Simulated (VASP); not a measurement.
# La8Ga7O24 (a cell with a defect) in VASP: notebook

La8Ga7O24 (a cell with a defect) is run at these levels: PBEsol; tasks: single point.

All numbers are computed with VASP 6.6.1; they aren't measurements. Logs are shortened: lines on timing, memory, paths and dates and some standing lists are left out, and cuts for length are marked.

### 1 The cell of the first run

The cell holds a defect, 39 atoms: a = 7.729 Å, b = 7.729 Å, c = 7.729 Å, α = 90.00°, β = 90.00°, γ = 90.00°.

### 2 Single point, PBEsol

The input, INCAR:

```
SYSTEM = La8Ga7O24
PREC = Accurate
ENCUT = 520
EDIFF = 1E-6
ISMEAR = -1
SIGMA = 0.05
LREAL = Auto
LASPH = .True.
NELM = 200
ALGO = Normal
ISIF = 2
LWAVE = .False.
LCHARG = .False.
GGA = PS
NELECT = 322.0
ISYM = -1
NBANDS = 186
GGA_COMPAT = .False.
LMAXMIX = 6
```

The input, KPOINTS:

```
explicit points
1
Reciprocal
  0.25000000   0.25000000   0.25000000 1
```

The input, POSCAR:

```
La8Ga7O24
1.0
    7.7293080000      0.0000000000      0.0000000000
    0.0000000000      7.7293080000      0.0000000000
    0.0000000000      0.0000000000      7.7293080000
La Ga O
8 7 24
Direct
    0.0176640000      0.9936430000      0.0028860000
    0.0016810000      0.0260620000      0.4882960000
    0.0238800000      0.4846940000      0.0089750000
    0.9867960000      0.5063110000      0.4987110000
    0.5129390000      0.9944350000      0.0012690000
    0.4760170000      0.0159970000      0.4909760000
    0.4981880000      0.4746770000      0.0116070000
    0.4821840000      0.5070700000      0.4970090000
    0.2499350000      0.2503810000      0.7499790000
    0.2498770000      0.7503480000      0.2499590000
    0.2498990000      0.7503430000      0.7499520000
    0.7499210000      0.2503490000      0.2499410000
    0.7499210000      0.2503500000      0.7499840000
    0.7499190000      0.7503700000      0.2499520000
    0.7498870000      0.7503910000      0.7499880000
    0.2253730000      0.2286510000      0.9922270000
    0.2744410000      0.2720290000      0.5077060000
    0.2871000000      0.7834140000      0.9989600000
    0.2126430000      0.7173080000      0.5009550000
    0.7792770000      0.2908000000      0.9981360000
    0.7205800000      0.2099740000      0.5018030000
    0.6985700000      0.7180430000      0.9997560000
    0.8011100000      0.7827570000      0.5001810000
    0.9906300000      0.2749130000      0.2809450000
    0.9988220000      0.2765960000      0.7151760000
    0.9980580000      0.7273960000      0.2066870000
    0.0002090000      0.7234170000      0.7982670000
    0.5091900000      0.2258600000      0.2189890000
    0.5010190000      0.2241550000      0.7847480000
    0.5017390000      0.7733100000      0.2932290000
    0.4995800000      0.7773270000      0.7016700000
    0.2285520000      0.9916150000      0.2772220000
    0.2232230000      0.9984760000      0.7172090000
    0.2713430000      0.5091090000      0.2226480000
    0.2766370000      0.5022530000      0.7826920000
    0.7742490000      0.9986790000      0.2101680000
    0.7772930000      0.0008240000      0.7941940000
    0.7255480000      0.5020640000      0.2897460000
    0.7225470000      0.4999150000      0.7058180000
```

Potentials or basis: VASP PAW PBE potentials, release 64 (La, Ga_d, O).

Command:

```bash
$ cat potpaw_PBE.64/La/POTCAR potpaw_PBE.64/Ga_d/POTCAR potpaw_PBE.64/O/POTCAR > POTCAR
$ mpirun -np 1 vasp_std > vasp.out
```

OUTCAR:

```text
SYSTEM = La8Ga7O24
   PREC = Accurate
   ENCUT = 520
   EDIFF = 1E-6
   ISMEAR = -1
   LREAL = Auto
   LASPH = .True.
   NELM = 200
   ISIF = 2
   GGA = PS
   NELECT = 322.0
   ISYM = -1

 ion  position               nearest neighbor table
   1  0.018  0.994  0.003-  16 2.43  37 2.46  36 2.47  26 2.60  27 2.62  18 2.64  32 2.67  33 2.72
                            10 3.23  11 3.25
   2  0.002  0.026  0.488-  32 2.41  23 2.44  33 2.47  24 2.51  21 2.60  25 2.61  36 2.79  12 3.19
                             9 3.28  13 3.30   6 3.67
   3  0.024  0.485  0.009-  20 2.41  26 2.43  27 2.47  16 2.52  34 2.53  35 2.63  24 2.67  25 2.79
                             9 3.22  10 3.28   7 3.67
   4  0.987  0.506  0.499-  19 2.39  25 2.44  24 2.46  23 2.57  38 2.59  39 2.60  14 3.26  15 3.27

   5  0.513  0.994  0.001-  18 2.39  29 2.44  28 2.46  22 2.57  36 2.59  37 2.60  14 3.26  15 3.27

   6  0.476  0.016  0.491-  21 2.41  30 2.43  31 2.47  17 2.52  32 2.53  33 2.63  28 2.67  29 2.79
                             9 3.22  10 3.28   2 3.67
   7  0.498  0.475  0.012-  34 2.41  22 2.44  35 2.47  28 2.51  20 2.60  29 2.61  38 2.78  12 3.19
                             9 3.28  13 3.30   3 3.67
   8  0.482  0.507  0.497-  17 2.43  39 2.46  38 2.47  30 2.60  31 2.62  19 2.64  34 2.67  35 2.72
                            10 3.23  11 3.25
   9  0.250  0.250  0.750-  16 1.89  17 1.89  29 1.97  25 1.97  35 1.97  33 1.97   3 3.22   6 3.22
                             7 3.28   2 3.28
  10  0.250  0.750  0.250-  34 1.88  32 1.88  19 1.98  18 1.98  26 1.98  30 1.98   1 3.23   8 3.23
                             3 3.28   6 3.28
  11  0.250  0.750  0.750-  35 1.95  33 1.95  19 1.96  18 1.96  31 1.98  27 1.98   1 3.25   8 3.25

  12  0.750  0.250  0.250-  24 1.89  28 1.89  36 1.98  38 1.98  20 1.98  21 1.98   7 3.19   2 3.19

  13  0.750  0.250  0.750-  29 1.95  25 1.95  20 1.96  21 1.96  37 1.97  39 1.97   7 3.30   2 3.30

  14  0.750  0.750  0.250-  36 1.95  38 1.95  26 1.95  30 1.96  22 1.99  23 1.99   4 3.26   5 3.26

  15  0.750  0.750  0.750-  37 1.98  39 1.98  31 1.98  27 1.98  22 1.99  23 1.99   4 3.27   5 3.27

  16  0.225  0.229  0.992-   9 1.89   1 2.43   3 2.52
  17  0.274  0.272  0.508-   9 1.89   8 2.43   6 2.52
  18  0.287  0.783  0.999-  11 1.96  10 1.98   5 2.39   1 2.64
  19  0.213  0.717  0.501-  11 1.96  10 1.98   4 2.39   8 2.64
  20  0.779  0.291  0.998-  13 1.96  12 1.98   3 2.41   7 2.60
  21  0.721  0.210  0.502-  13 1.96  12 1.98   6 2.41   2 2.60
  22  0.699  0.718  1.000-  15 1.99  14 1.99   7 2.44   5 2.57
  23  0.801  0.783  0.500-  15 1.99  14 1.99   2 2.44   4 2.57
  24  0.991  0.275  0.281-  12 1.89   4 2.46   2 2.51   3 2.67
  25  0.999  0.277  0.715-  13 1.95   9 1.97   4 2.44   2 2.61   3 2.79
  26  0.998  0.727  0.207-  14 1.95  10 1.98   3 2.43   1 2.60
  27  0.000  0.723  0.798-  11 1.98  15 1.98   3 2.47   1 2.62
  28  0.509  0.226  0.219-  12 1.89   5 2.46   7 2.51   6 2.67
  29  0.501  0.224  0.785-  13 1.95   9 1.97   5 2.44   7 2.61   6 2.79
  30  0.502  0.773  0.293-  14 1.96  10 1.98   6 2.43   8 2.60
  31  0.500  0.777  0.702-  11 1.98  15 1.98   6 2.47   8 2.62
  32  0.229  0.992  0.277-  10 1.88   2 2.41   6 2.53   1 2.67
  33  0.223  0.998  0.717-  11 1.95   9 1.97   2 2.47   6 2.63   1 2.72
  34  0.271  0.509  0.223-  10 1.88   7 2.41   3 2.53   8 2.67
  35  0.277  0.502  0.783-  11 1.95   9 1.97   7 2.47   3 2.63   8 2.72
  36  0.774  0.999  0.210-  14 1.95  12 1.98   1 2.47   5 2.59   2 2.79
  37  0.777  0.001  0.794-  13 1.97  15 1.98   1 2.46   5 2.60
  38  0.726  0.502  0.290-  14 1.95  12 1.98   8 2.47   4 2.59   7 2.78
  39  0.723  0.500  0.706-  13 1.97  15 1.98   8 2.46   4 2.60

IMPORTANT INFORMATION: All symmetrisations will be switched off!
NOSYMM: (Re-)initialisation of all symmetry stuff for point group C_1.

----------------------------------------------------------------------------------------

                                     Primitive cell

  volume of cell :     461.7659

  direct lattice vectors                    reciprocal lattice vectors
     7.729308000  0.000000000  0.000000000     0.129377688  0.000000000  0.000000000
     0.000000000  7.729308000  0.000000000     0.000000000  0.129377688  0.000000000
     0.000000000  0.000000000  7.729308000     0.000000000  0.000000000  0.129377688

  length of vectors
     7.729308000  7.729308000  7.729308000     0.129377688  0.129377688  0.129377688

  position of ions in fractional coordinates (direct lattice)
     0.017664000  0.993643000  0.002886000
     0.001681000  0.026062000  0.488296000
     0.023880000  0.484694000  0.008975000
     0.986796000  0.506311000  0.498711000
     0.512939000  0.994435000  0.001269000
     0.476017000  0.015997000  0.490976000
[... 31 lines left out ...]
     0.725548000  0.502064000  0.289746000
     0.722547000  0.499915000  0.705818000

  ion indices of the primitive-cell ions
   primitive index   ion index
                 1           1
                 2           2
                 3           3
                 4           4
                 5           5
                 6           6
[... 31 lines left out ...]
                38          38
                39          39

----------------------------------------------------------------------------------------

 KPOINTS: explicit points

Read explicit list of k-points.

 Found      1 k-points:

 Following reciprocal coordinates:
            Coordinates               Weight
  0.250000  0.250000  0.250000      1.000000
   k-points           NKPTS =      1   k-points in BZ     NKDIM =      1   number of bands    NBANDS=    186
   number of dos      NEDOS =    301   number of ions     NIONS =     39
   total plane-waves  NPLWV = 216000
   dimension x,y,z NGX =    60 NGY =   60 NGZ =   60
   dimension x,y,z NGXF=   120 NGYF=  120 NGZF=  120
   ions per type =               8   7  24
   NGX,Y,Z   is equivalent  to a cutoff of  12.91, 12.91, 12.91 a.u.
   NGXF,Y,Z  is equivalent  to a cutoff of  25.81, 25.81, 25.81 a.u.
 SYSTEM =  La8Ga7O24
   PREC   = accura    normal or accurate (medium, high low for compatibility)
   ISTART =      0    job   : 0-new  1-cont  2-samecut
   ICHARG =      2    charge: 1-file 2-atom 10-const
   ISPIN  =      1    spin polarized calculation?
   LNONCOLLINEAR =      F non collinear calculations
   LSORBIT =      F    spin-orbit coupling
   LASPH  =      T    aspherical Exc in radial PAW
   ENCUT  =  520.0 eV  38.22 Ry    6.18 a.u.  14.37 14.37 14.37*2*pi/ulx,y,z
   NELM   =    200;   NELMIN=  2; NELMDL= -5     # of ELM steps
   EDIFF  = 0.1E-05   stopping-criterion for ELM
   LREAL  =      T    real-space projection
   EDIFFG = 0.1E-04   stopping-criterion for IOM
   NSW    =      0    number of steps for IOM
   IBRION =     -1    ionic relax: 0-MD 1-quasi-New 2-CG
   NFREE  =      0    steps in history (QN), initial steepest desc. (CG)
   ISIF   =      2    stress and relaxation
   ISYM   =     -1    0-nonsym 1-usesym 2-fastsym
   POTIM  = 0.5000    time-step for ionic-motion
   TEBEG  =    0.0;   TEEND  =   0.0 temperature during run
   PSTRESS=    0.0 pullay stress
   NELECT =     322.0000    total number of electrons
   NUPDOWN=      -1.0000    fix difference up-down
   EMIN   =  10.00;   EMAX   =-10.00  energy-range for DOS
   EFERMI =   0.00;   METHOD = LEGACY
   ISMEAR =    -1;   SIGMA  =   0.05  broadening in eV -4-tet -1-fermi 0-gaus
   EFERMI_NEDOS =   21; number of points for ismear=-14 and -15
   IALGO  =     38    algorithm
   IMIX   =      4    mixing-type and parameters
     AMIX     =   0.40;   BMIX     =  1.00
     AMIX_MAG =   1.60;   BMIX_MAG =  1.00
  volume/ion in A,a.u.               =      11.84        79.90
  Fermi-wavevector in a.u.,A,eV,Ry     =   1.451731  2.743374 28.674593  2.107523
  Thomas-Fermi vector in A             =   2.569194
   LORBIT       =      0    0 simple, 1 ext, 2 COOP (PROOUT), +10 PAW based schemes
   GGA     = PS    functional components
   LHFCALC =     F    Hartree Fock is set to
   AEXX    =    0.0000 exact exchange contribution
   IVDW    =     0    specifies the selected vdW correction
   LEPSILON=     F    determine dielectric tensor
   LRPA    =     F    only Hartree local field effects (RPA)
 non-spin polarized calculation
  energy-cutoff  :      520.00
  volume of cell :      461.77
 maximum number of plane-waves:     12452
 NGX is ok and might be reduce to    60
   NGX = 29   NGY = 29   NGZ = 29

 number of electron     322.0000023 magnetization

 Free energy of the ion-electron system (eV)
  ---------------------------------------------------
  ext. energy  EPLUGINS =         0.00000000
  ---------------------------------------------------
  free energy    TOTEN  =      -299.31973032 eV

  energy without entropy =     -299.05427584  energy(sigma->0) =     -299.18700308

 E-fermi :   6.2503     XC(G=0): -11.9482

 val. band max:        6.2033721793   @ k =   0.2500   0.2500   0.2500
 cond. band min:       6.2722973704   @ k =   0.2500   0.2500   0.2500
 fundamental gap:      0.0689251911
 Fermi energy:         6.2502660020

 k-point     1 :       0.2500    0.2500    0.2500
  band No.  band energies     occupation
      1     -23.4795      2.00000
      2     -23.4471      2.00000
      3     -23.4155      2.00000
      4     -23.3896      2.00000
      5     -23.3788      2.00000
      6     -23.3542      2.00000
[... 165 lines left out ...]
    172      11.3746      0.00000
    173      11.3891      0.00000
 [bands above 173 left out]

------------------------ aborting loop because EDIFF is reached ----------------------------------------

  FORCE on cell =-STRESS in cart. coord.  units (eV):
  Direction    XX          YY          ZZ          XY          YZ          ZX
  --------------------------------------------------------------------------------------
  -------------------------------------------------------------------------------------
  Total       -5.5941152     -5.6381949     -4.9757011      2.9726326      2.0766494      0.5126032
  in kB      -19.4097591    -19.5627016    -17.2640636     10.3140676      7.2052977      1.7785661
  external PRESSURE =     -18.7455081 kB  Pullay stress =       0.0000000 kB

 VOLUME and BASIS-vectors are now :
 -----------------------------------------------------------------------------
  energy-cutoff  :      520.00
  volume of cell :      461.77
      direct lattice vectors                 reciprocal lattice vectors
     7.729308000  0.000000000  0.000000000     0.129377688  0.000000000  0.000000000
     0.000000000  7.729308000  0.000000000     0.000000000  0.129377688  0.000000000
     0.000000000  0.000000000  7.729308000     0.000000000  0.000000000  0.129377688

 POSITION                                       TOTAL-FORCE (eV/Angst)
 -----------------------------------------------------------------------------------
      0.13653      7.68017      0.02231         0.048272      0.053473      0.055046
      0.01299      0.20144      3.77419         0.034938     -0.001624     -0.012996
      0.18458      3.74635      0.06937         0.072991     -0.084820      0.028490
      7.62725      3.91343      3.85469         0.035473     -0.030188     -0.049765
      3.96466      7.68629      0.00981        -0.035598      0.029920      0.049363
      3.67928      0.12365      3.79490        -0.075630      0.085722     -0.029612
[... 31 lines left out ...]
      5.60798      3.88061      2.23954        -0.016920      0.032254      0.032545
      5.58479      3.86400      5.45548        -0.006219      0.034166     -0.007050
 -----------------------------------------------------------------------------------
    total drift:                               -0.002723      0.011644     -0.000368

  FREE ENERGIE OF THE ION-ELECTRON SYSTEM (eV)
  ---------------------------------------------------
  free  energy   TOTEN  =      -299.3197303234 eV

  energy  without entropy=     -299.0542758385  energy(sigma->0) =     -299.18700308
```

Run time: 7.2 min. Hardware: 1 thread of Intel Xeon 8259CL, shared host; peak memory 0.54 GiB.

What came out:

```yaml
Free_energy: -299.3197 eV
Largest_force: 0.118 eV/Å
```

Forces on the atoms (eV/Å):
```
La   0.048  0.053  0.055
La   0.035 -0.002 -0.013
La   0.073 -0.085  0.028
La   0.035 -0.030 -0.050
La  -0.036  0.030  0.049
La  -0.076  0.086 -0.030
La  -0.034  0.003  0.012
La  -0.051 -0.055 -0.054
Ga  -0.001  0.000 -0.002
Ga   0.002  0.004  0.002
Ga   0.000  0.005  0.000
Ga  -0.001  0.004  0.002
Ga   0.000  0.003 -0.001
Ga  -0.001  0.003  0.000
Ga   0.002  0.001  0.000
O   -0.062 -0.014  0.023
O    0.062  0.014 -0.023
O   -0.011  0.017 -0.047
O    0.010 -0.020  0.048
O    0.020  0.034 -0.004
O   -0.021 -0.036  0.004
O   -0.028 -0.004 -0.023
O    0.034  0.003  0.023
O   -0.012  0.020  0.024
O   -0.077  0.007  0.001
O   -0.030  0.001 -0.010
O   -0.023 -0.006  0.001
O    0.010 -0.020 -0.025
O    0.080 -0.011 -0.001
O    0.030  0.000  0.013
O    0.026  0.003 -0.003
O   -0.025  0.010  0.021
O   -0.028 -0.020 -0.016
O    0.023 -0.011 -0.020
O    0.027  0.017  0.017
O    0.018 -0.035 -0.032
O    0.004 -0.033  0.004
O   -0.017  0.032  0.033
O   -0.006  0.034 -0.007
```

Levels at points of the mesh, in eV from the Fermi level:
| k point | band 159 | band 160 | band 161 | band 162 | band 163 | band 164 |
| --- | --- | --- | --- | --- | --- | --- |
| (0.25, 0.25, 0.25) | -0.11 | -0.10 | -0.05 | 0.02 | 0.08 | 4.83 |

Caveat: the cell carries a net charge on a neutralising background, which shifts energy and pressure; the cell is charged against a uniform background, so pressure and absolute levels hang on convention; the PAW data sets were made with another functional, which shifts forces and pressure a little; spin-orbit coupling is left out, which moves the levels of the heavy elements.

(Part 1 of 2 ends here.)
